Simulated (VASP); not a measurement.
Runs of VASP 6.6.1 on ZnBr2. Symmetry: Fm-3m, No. 225, cubic system. The conventional cell has a = 6.692 Å, b = 6.692 Å, c = 6.692 Å, α = 90.00°, β = 90.00°, γ = 90.00°. Within 3.8 Å of Zn (site symmetry m-3m) lie 8 Br at 2.90 Å. Br (site symmetry -43m) has 4 Zn at 2.90 Å and 6 Br at 3.35 Å within 3.8 Å. 

| level | potentials or basis | spin | k mesh | cutoff (eV) | gap on the mesh (eV) | pressure (GPa) |
| --- | --- | --- | --- | --- | --- | --- |
| LDA | VASP PAW LDA potentials, release 64 (Zn, Br) | off | 4 × 4 × 4 | 500 | (a) | (b) |
| PBE | VASP PAW PBE potentials, release 64 (Zn, Br) | non-collinear, zero start, SOC | 4 × 4 × 4 | 500 | - | 1.6 |
| r2SCAN | VASP PAW PBE potentials, release 64 (Zn, Br) | off | 4 × 4 × 4 | 550 | 0.17 | 0.0 |
| r2SCAN | VASP PAW PBE potentials, release 64 (Zn, Br) | off | 6 × 6 × 6 | 550 | 0.18 | 0.0 |

Alike in all rows: task single point; cell as given; smearing fermi-dirac 0.02 eV.

**Question.** Fill in the values left out.

**Answer.** (a) none; (b) -3.1.

Caveats: some runs use coarse meshes; the structure was generated, so it needn't be the stable form of ZnBr2; semilocal functionals underestimate gaps, and a narrow one can read as zero (at least some runs); the PAW data sets were made with another functional, which shifts forces and pressure a little (at least some runs).

A k mesh can miss the band edges, and rows without SOC leave out spin-orbit coupling on Br.

Wall times with 3 atoms in the input: LDA single point, 15 s; r2SCAN single point (2 runs), 27 s to 1.8 min each; PBE single point with spin-orbit coupling, 2.5 min. They ran on one MPI rank of Intel Xeon (Emerald Rapids) or Intel Xeon 8481C. Launch command of the longest: `mpirun -np 1 vasp_ncl > vasp.out`. Each time covers all that its run computed. The hosts were shared with other jobs, which can slow a run.
